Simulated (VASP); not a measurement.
Here is a VASP 6.6.1 calculation.

File INCAR:

```
  PREC = Accurate
  ENCUT = 520
  EDIFF = 1E-6
  ISMEAR = 0
  SIGMA = 0.1
  LREAL = F
  LASPH = T
  NELM = 200
  ALGO = Normal
  ISIF = 2
  LWAVE = F
  LCHARG = T
  ISPIN = 2
  MAGMOM = 0 0 0 1
  LORBIT = 11
  LMAXMIX = 4
  LDIPOL = T
  IDIPOL = 3
  DIPOL = 0.5 0.5 0.300
  GGA = PE
  IVDW = 12
  LELF = T
  LVHAR = T
  LVACPOTAV = T
  NBANDS = 26
  GGA_COMPAT = F
  NELMDL = -8
```

KPOINTS

```
regular mesh
0
Gamma
  9 9 1
```

POSCAR

```
Ta2HN
1.0
    3.0708588097      0.0000000000      0.0000000000
   -1.5354294049      2.6594417407      0.0000000000
    0.0000000000      0.0000000000     19.3570194332
Ta N H
2 1 1
Direct
    0.3333333333      0.6666666667      0.3284090020
    0.6666666667      0.3333333333      0.2066433840
    0.0000000000      0.0000000000      0.2675261930
    1.1111111111     -0.1111111111      0.3976345356
```

Potentials or basis: VASP PAW PBE potentials, release 64 (Ta_pv, N, H).

Run with:

```console
$ cat potpaw_PBE.64/Ta_pv/POTCAR potpaw_PBE.64/N/POTCAR potpaw_PBE.64/H/POTCAR > POTCAR
$ mpirun -np 1 vasp_std > vasp.out
```

(1) Estimate the dispersion energy per atom.

(2) Predict the band gap on the k mesh.

Results:

(1) -0.241 eV.

(2) zero (filled and empty bands overlap).

Caveat: spin-orbit coupling is left out, which moves the levels of the heavy elements.

Time and hardware: the PBE+D3(BJ) single point behind this (4 atoms in its input) took 9.7 min of wall time on one MPI rank of virtual AMD Turin. The host was shared, so the time is rough.
